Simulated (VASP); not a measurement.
Set up this calculation in VASP 6.6.1, as the native input.

```yaml
Task: relaxation of the atoms
Functional: LDA
Potentials_or_basis: VASP PAW LDA potentials, release 64 (Mg, O)
Cutoff: 520 eV
k_mesh: 9 × 9 × 9
Occupations: gaussian, width 0.02 eV
Spin: no spin polarisation
Dipole_correction: no
Further_INCAR_settings: ALGO = Normal; EDIFF = 1e-07; IBRION = 2; EDIFFG = -0.002; NSW = 60
```

The structure of MgO lies in POSCAR:

```
MgO
1.0
    0.0205396818      2.0696618145      2.0696618145
    2.0696618145      0.0205396818      2.0696618145
    2.0696618145      2.0696618145      0.0205396818
Mg O
1 1
Direct
    0.0000000000      0.0000000000      0.0000000000
    0.5000000000      0.5000000000      0.5000000000
```

This cell differs from its parent crystal: strained cell.

The input as run:

INCAR

```
PREC = Accurate
ENCUT = 520
EDIFF = 1E-7
ISMEAR = 0
SIGMA = 0.02
LREAL = F
LASPH = T
NELM = 120
ALGO = Normal
ISIF = 2
LWAVE = F
LCHARG = F
GGA = CA
IBRION = 2
NSW = 60
EDIFFG = -0.002
GGA_COMPAT = F
NELMIN = 4
```

KPOINTS

```
Automatic mesh
0
Gamma
  9 9 9
```

Potentials or basis: VASP PAW LDA potentials, release 64 (Mg, O).

Command:

```sh
$ cat potpaw_LDA.64/Mg/POTCAR potpaw_LDA.64/O/POTCAR > POTCAR
$ mpirun -np 1 vasp_std > vasp.out
```

It gave:

| Quantity | Value |
| --- | --- |
| Pressure after relaxing | 3.7 GPa |
| Band gap on the k mesh | 5.30 eV |

Caveat: the cell differs from its parent crystal (strained cell).

Wall time 9.6 s on 1 thread of Intel Xeon 8481C, on a shared host, peak memory 0.13 GiB.
